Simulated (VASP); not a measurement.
# Al16H3C in VASP: single point with PBE+D3(BJ)

Aim: the single point of Al16H3C with PBE+D3(BJ).

All numbers are computed with VASP 6.6.1; they aren't measurements. Logs are shortened: lines on timing, memory, paths and dates and some standing lists are left out, and cuts for length are marked.

### 1 The cell of the first run

The cell holds a slab with vacuum, 20 atoms: a = 5.632 Å, b = 5.632 Å, c = 25.347 Å, α = 90.00°, β = 90.00°, γ = 90.00°.

### 2 Single point, PBE+D3(BJ)

Input file INCAR:

```
SYSTEM = Al16H3C
ALGO = Normal
DIPOL = 0.5 0.5 0.499
EDIFF = 1E-6
ENCUT = 520
GGA = PE
IDIPOL = 3
ISIF = 2
ISMEAR = 0
IVDW = 12
LASPH = .True.
LCHARG = .False.
LDIPOL = .True.
LREAL = Auto
LWAVE = .False.
NBANDS = 44
NELM = 80
PREC = Accurate
SIGMA = 0.1
```

Input file KPOINTS:

```
k-points
0
Gamma
  5 5 1
  0 0 0
```

Input file POSCAR:

```
Al16H3C
1.0
    5.6324246428      0.0000000000      0.0000000000
    0.0000000000      5.6324246428      0.0000000000
    0.0000000000      0.0000000000     25.3468904454
Al C H
16 1 3
Direct
    0.2500000000      0.2500000000      0.3353468552
    0.2500000000      0.7500000000      0.3353468552
    0.7500000000      0.2500000000      0.3353468552
    0.7500000000      0.7500000000      0.3353468552
    0.5000000000      0.5000000000      0.4139112391
    0.5000000000      0.0000000000      0.4139112391
    0.0000000000      0.5000000000      0.4139112391
    0.0000000000      0.0000000000      0.4139112391
    0.7511062733      0.7489006408      0.4965267534
    0.7508548780      0.2507050719      0.4967000531
    0.2486779240      0.7485474687      0.4963532151
    0.2490880202      0.2509442871      0.4965277504
    0.0014933933     -0.0014510674      0.5736855184
   -0.0003789657      0.4993844577      0.5791334803
    0.5013171577      0.0012538889      0.5827500884
    0.4987904437      0.5013488785      0.5736769463
    0.5099491975      1.0107307458      0.6620582478
    0.3349923156      1.0624154713      0.6774647244
    0.5566629545      0.8347221552      0.6776595667
    0.6427948575      1.1403062833      0.6755261823
```

Potentials or basis: VASP PAW PBE potentials, release 64 (Al, C, H).

Run with:

```
> cat potpaw_PBE.64/Al/POTCAR potpaw_PBE.64/C/POTCAR potpaw_PBE.64/H/POTCAR > POTCAR
> mpirun -np 1 vasp_std > vasp.out
```

OUTCAR:

```text
SYSTEM = Al16H3C
   EDIFF = 1E-6
   ENCUT = 520
   GGA = PE
   ISIF = 2
   ISMEAR = 0
   IVDW = 12
   LASPH = .True.
   LREAL = Auto
   NELM = 80
   PREC = Accurate
 IVDW          = 12

 ion  position               nearest neighbor table
   1  0.250  0.250  0.335-   2 2.82   3 2.82   2 2.82   3 2.82   7 2.82   8 2.82   5 2.82   6 2.82

   2  0.250  0.750  0.335-   1 2.82   4 2.82   1 2.82   4 2.82   7 2.82   8 2.82   5 2.82   6 2.82

   3  0.750  0.250  0.335-   1 2.82   4 2.82   4 2.82   1 2.82   7 2.82   8 2.82   5 2.82   6 2.82
[... 23 lines left out ...]
  15  0.501  0.001  0.583-  17 2.01  13 2.82  16 2.83  16 2.83  13 2.83  10 2.95  12 2.96   9 2.96
                            11 2.97
  16  0.499  0.501  0.574-  11 2.79   9 2.79  12 2.79  10 2.80  14 2.81  14 2.82  15 2.83  15 2.83

  17  0.510  0.011  0.662-  18 1.10  19 1.10  20 1.10  15 2.01
  18  0.335  0.062  0.677-  17 1.10
  19  0.557  0.835  0.678-  17 1.10
  20  0.643  0.140  0.676-  17 1.10

  LATTYP: Found a simple tetragonal cell.
 ALAT       =     5.6324246428
 C/A-ratio  =     4.5001739132

  Lattice vectors:

 A1 = (   5.6324246428,   0.0000000000,   0.0000000000)
 A2 = (   0.0000000000,   5.6324246428,   0.0000000000)
 A3 = (   0.0000000000,   0.0000000000,  25.3468904454)

Analysis of symmetry for initial positions (statically):
=====================================================================
 Subroutine PRICEL returns:
 Original cell was already a primitive cell.

 Routine SETGRP: Setting up the symmetry group for a
 simple tetragonal supercell.

 Subroutine GETGRP returns: Found  1 space group operations
 (whereof  1 operations were pure point group operations)
 out of a pool of 16 trial point group operations.

The static configuration has the point symmetry C_1 .

Analysis of symmetry for dynamics (positions and initial velocities):
=====================================================================
 Subroutine PRICEL returns:
 Original cell was already a primitive cell.

 Routine SETGRP: Setting up the symmetry group for a
 simple tetragonal supercell.

 Subroutine GETGRP returns: Found  1 space group operations
 (whereof  1 operations were pure point group operations)
 out of a pool of 16 trial point group operations.

The dynamic configuration has the point symmetry C_1 .

 Subroutine INISYM returns: Found  1 space group operations
 (whereof  1 operations are pure point group operations),
 and found     1 'primitive' translations

----------------------------------------------------------------------------------------

                                     Primitive cell

  volume of cell :     804.1100

  direct lattice vectors                    reciprocal lattice vectors
     5.632424643  0.000000000  0.000000000     0.177543432  0.000000000  0.000000000
     0.000000000  5.632424643  0.000000000     0.000000000  0.177543432  0.000000000
     0.000000000  0.000000000 25.346890445     0.000000000  0.000000000  0.039452571

  length of vectors
     5.632424643  5.632424643 25.346890445     0.177543432  0.177543432  0.039452571

  position of ions in fractional coordinates (direct lattice)
     0.250000000  0.250000000  0.335346855
     0.250000000  0.750000000  0.335346855
     0.750000000  0.250000000  0.335346855
     0.750000000  0.750000000  0.335346855
     0.500000000  0.500000000  0.413911239
     0.500000000  0.000000000  0.413911239
[... 12 lines left out ...]
     0.556662954  0.834722155  0.677659567
     0.642794858  0.140306283  0.675526182

  ion indices of the primitive-cell ions
   primitive index   ion index
                 1           1
                 2           2
                 3           3
                 4           4
                 5           5
                 6           6
[... 12 lines left out ...]
                19          19
                20          20

----------------------------------------------------------------------------------------

 KPOINTS: k-points

Automatic generation of k-mesh.
 Grid dimensions read from file:
 generate k-points for:    5    5    1

 Generating k-lattice:

  Cartesian coordinates                     Fractional coordinates (reciprocal lattice)
     0.035508686  0.000000000  0.000000000     0.200000000  0.000000000  0.000000000
     0.000000000  0.035508686  0.000000000     0.000000000  0.200000000  0.000000000
     0.000000000  0.000000000  0.039452571     0.000000000  0.000000000  1.000000000

  Length of vectors
     0.035508686  0.035508686  0.039452571

  Shift w.r.t. Gamma in fractional coordinates (k-lattice)
     0.000000000  0.000000000  0.000000000

 Subroutine IBZKPT returns following result:
 ===========================================

 Found     13 irreducible k-points:

 Following reciprocal coordinates:
            Coordinates               Weight
  0.000000  0.000000  0.000000      1.000000
  0.200000  0.000000  0.000000      2.000000
  0.000000  0.200000  0.000000      2.000000
  0.400000  0.000000  0.000000      2.000000
  0.000000  0.400000  0.000000      2.000000
  0.200000  0.200000  0.000000      2.000000
 -0.200000  0.200000  0.000000      2.000000
  0.400000  0.200000  0.000000      2.000000
 -0.200000  0.400000  0.000000      2.000000
 -0.400000  0.200000  0.000000      2.000000
  0.200000  0.400000  0.000000      2.000000
  0.400000  0.400000  0.000000      2.000000
 -0.400000  0.400000  0.000000      2.000000
   k-points           NKPTS =     13   k-points in BZ     NKDIM =     13   number of bands    NBANDS=     44
   number of dos      NEDOS =    301   number of ions     NIONS =     20
   total plane-waves  NPLWV = 338688
   dimension x,y,z NGX =    42 NGY =   42 NGZ =  192
   dimension x,y,z NGXF=    84 NGYF=   84 NGZF=  384
   ions per type =              16   1   3
   NGX,Y,Z   is equivalent  to a cutoff of  12.40, 12.40, 12.59 a.u.
   NGXF,Y,Z  is equivalent  to a cutoff of  24.79, 24.79, 25.19 a.u.
 SYSTEM =  Al16H3C
   PREC   = accura    normal or accurate (medium, high low for compatibility)
   ISTART =      0    job   : 0-new  1-cont  2-samecut
   ICHARG =      2    charge: 1-file 2-atom 10-const
   ISPIN  =      1    spin polarized calculation?
   LNONCOLLINEAR =      F non collinear calculations
   LSORBIT =      F    spin-orbit coupling
   LASPH  =      T    aspherical Exc in radial PAW
   ENCUT  =  520.0 eV  38.22 Ry    6.18 a.u.  10.47 10.47 47.13*2*pi/ulx,y,z
   NELM   =     80;   NELMIN=  2; NELMDL= -5     # of ELM steps
   EDIFF  = 0.1E-05   stopping-criterion for ELM
   LREAL  =      T    real-space projection
   EDIFFG = 0.1E-04   stopping-criterion for IOM
   NSW    =      0    number of steps for IOM
   IBRION =     -1    ionic relax: 0-MD 1-quasi-New 2-CG
   NFREE  =      0    steps in history (QN), initial steepest desc. (CG)
   ISIF   =      2    stress and relaxation
   ISYM   =      2    0-nonsym 1-usesym 2-fastsym
   POTIM  = 0.5000    time-step for ionic-motion
   TEBEG  =    0.0;   TEEND  =   0.0 temperature during run
   PSTRESS=    0.0 pullay stress
   NELECT =      55.0000    total number of electrons
   NUPDOWN=      -1.0000    fix difference up-down
   EMIN   =  10.00;   EMAX   =-10.00  energy-range for DOS
   EFERMI =   0.00;   METHOD = LEGACY
   ISMEAR =     0;   SIGMA  =   0.10  broadening in eV -4-tet -1-fermi 0-gaus
   EFERMI_NEDOS =   21; number of points for ismear=-14 and -15
   IALGO  =     38    algorithm
   IMIX   =      4    mixing-type and parameters
     AMIX     =   0.40;   BMIX     =  1.00
     AMIX_MAG =   1.60;   BMIX_MAG =  1.00
  volume/ion in A,a.u.               =      40.21       271.32
  Fermi-wavevector in a.u.,A,eV,Ry     =   0.669510  1.265191  6.098730  0.448244
  Thomas-Fermi vector in A             =   1.744747
   LORBIT       =      0    0 simple, 1 ext, 2 COOP (PROOUT), +10 PAW based schemes
   GGA     = PE    functional components
   LHFCALC =     F    Hartree Fock is set to
   AEXX    =    0.0000 exact exchange contribution
   IVDW    =    12    specifies the selected vdW correction
   LEPSILON=     F    determine dielectric tensor
   LRPA    =     F    only Hartree local field effects (RPA)
 non-spin polarized calculation
 Gauss-broadening in eV      SIGMA  =   0.10
  energy-cutoff  :      520.00
  volume of cell :      804.11
 maximum number of plane-waves:     21755
 NGX is ok and might be reduce to    42

 dipolmoment           0.000000      0.000000     -0.003085 electrons x Angstroem

 number of electron      54.9999999 magnetization

 dipolmoment           0.000000      0.000000      0.004749 electrons x Angstroem

 Free energy of the ion-electron system (eV)
  ---------------------------------------------------
  ext. energy  EPLUGINS =         0.00000000
  ---------------------------------------------------
  free energy    TOTEN  =       -76.01663722 eV

  energy without entropy =      -75.96428541  energy(sigma->0) =      -75.99046132

 E-fermi :  -0.1144     XC(G=0):  -4.3652

 val. band max:       -0.1397551514   @ k =   0.0000   0.2000   0.0000
 cond. band min:      -0.1092993816   @ k =   0.2000   0.0000   0.0000
 fundamental gap:      0.0304557697
 Fermi energy:        -0.1144269483

 k-point     1 :       0.0000    0.0000    0.0000
  band No.  band energies     occupation
      1     -12.5629      2.00000
      2     -10.8605      2.00000
      3      -9.5465      2.00000
      4      -7.3333      2.00000
      5      -6.3473      2.00000
      6      -6.3137      2.00000
[... 535 lines left out ...]
     38       2.1813      0.00000
     39       2.3615      0.00000
 [bands above 39 left out]

------------------------ aborting loop because EDIFF is reached ----------------------------------------

 vacuum level on the upper side and lower side of the slab       (xc-potential included)        -0.001        -0.025

 Edisp (eV)   -4.17171

 E8    (eV) :    -1.9034

  FORCE on cell =-STRESS in cart. coord.  units (eV):
  Direction    XX          YY          ZZ          XY          YZ          ZX
  --------------------------------------------------------------------------------------
  -------------------------------------------------------------------------------------
  Total      -7.30510    -7.30350     2.00813     0.00510    -0.01386    -0.01694
  in kB     -14.55530   -14.55212     4.00117     0.01017    -0.02762    -0.03375
  external pressure =       -8.37 kB  Pullay stress =        0.00 kB

 VOLUME and BASIS-vectors are now :
 -----------------------------------------------------------------------------
  energy-cutoff  :      520.00
  volume of cell :      804.11
      direct lattice vectors                 reciprocal lattice vectors
     5.632424643  0.000000000  0.000000000     0.177543432  0.000000000  0.000000000
     0.000000000  5.632424643  0.000000000     0.000000000  0.177543432  0.000000000
     0.000000000  0.000000000 25.346890445     0.000000000  0.000000000  0.039452571

 POSITION                                       TOTAL-FORCE (eV/Angst)
 -----------------------------------------------------------------------------------
      1.40811      1.40811      8.50000         0.005135      0.017016     -0.266367
      1.40811      4.22432      8.50000        -0.015466     -0.014619     -0.268919
      4.22432      1.40811      8.50000        -0.003415     -0.002602     -0.264122
      4.22432      4.22432      8.50000         0.017670      0.004537     -0.266695
      2.81621      2.81621     10.49136        -0.006234     -0.011725      0.195819
      2.81621      0.00000     10.49136         0.005011      0.004700      0.428377
[... 12 lines left out ...]
      3.13536      4.70151     17.17656         0.002077     -0.018903      0.002886
      3.62049      0.79026     17.12249         0.006253      0.005932     -0.003602
 -----------------------------------------------------------------------------------
    total drift:                                0.005149      0.005346      0.019485

  FREE ENERGIE OF THE ION-ELECTRON SYSTEM (eV)
  ---------------------------------------------------
  free  energy   TOTEN  =       -80.1883430860 eV

  energy  without entropy=      -80.1359912724  energy(sigma->0) =      -80.16216718

 vacuum level on the upper side and lower side of the slab         4.232         4.205
```

Run time: 7.4 min. Hardware: 1 thread of AMD EPYC 9R45 (Zen 5), shared host; peak memory 0.8 GiB.

What came out:

```yaml
Free_energy: -80.1883 eV
Largest_force: 0.428 eV/Å
Band_gap_on_the_k_mesh: zero (an odd number of electrons rules out a gap without spin polarisation)
Dispersion_energy_per_atom: -0.209 eV
```

Forces on the atoms (eV/Å):
```
Al   0.005  0.017 -0.266
Al  -0.015 -0.015 -0.269
Al  -0.003 -0.003 -0.264
Al   0.018  0.005 -0.267
Al  -0.006 -0.012  0.196
Al   0.005  0.005  0.428
Al   0.006  0.006  0.275
Al  -0.011 -0.007  0.196
Al   0.003 -0.002 -0.005
Al   0.004  0.003 -0.002
Al  -0.002 -0.002 -0.006
Al  -0.003  0.002 -0.005
Al   0.002 -0.003 -0.002
Al  -0.003 -0.003 -0.001
Al   0.002  0.000 -0.004
Al  -0.001  0.005 -0.002
C    0.011  0.014 -0.007
H   -0.019  0.003  0.005
H    0.002 -0.019  0.003
H    0.006  0.006 -0.004
```

The gap in the log of VASP goes by the Fermi energy; the results here count the filled bands.